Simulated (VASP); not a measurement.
As, 2 atoms in the cell. The structure is cubic, space group Fd-3m (No. 227). The conventional cell has a = 5.825 Å, b = 5.825 Å, c = 5.825 Å, α = 90.00°, β = 90.00°, γ = 90.00°. As (site symmetry -43m) has 4 As at 2.52 Å within 3.3 Å. This isn't the form of As at room conditions, which is rhombohedral.

* Program: VASP 6.6.1
* Task: relaxation of cell and atoms
* Functional: LDA
* Potentials or basis: VASP PAW LDA potentials, release 64 (As)
* Cutoff: 500 eV
* k mesh: 9 × 9 × 9
* Occupations: fermi-dirac, width 0.1 eV
* Spin: no spin polarisation
* Dipole correction: no
* Further INCAR settings: ALGO = Normal; EDIFF = 1e-07; IBRION = 2; EDIFFG = -0.01; NSW = 80; ISIF = 3

Potentials or basis: VASP PAW LDA potentials, release 64 (As).

Launch:

```console
$ cat potpaw_LDA.64/As/POTCAR > POTCAR
$ mpirun -np 1 vasp_std > vasp.out
```

Hardware: 1 thread of Intel Xeon 8481C, with other jobs on the host.

**Question.** Estimate the wall time of this run.

**Answer.** Run time: 27 s on 1 thread of Intel Xeon 8481C, with other jobs on the host, peak memory 0.15 GiB. Counts: scf iterations 25, k points 35, ion steps 3.
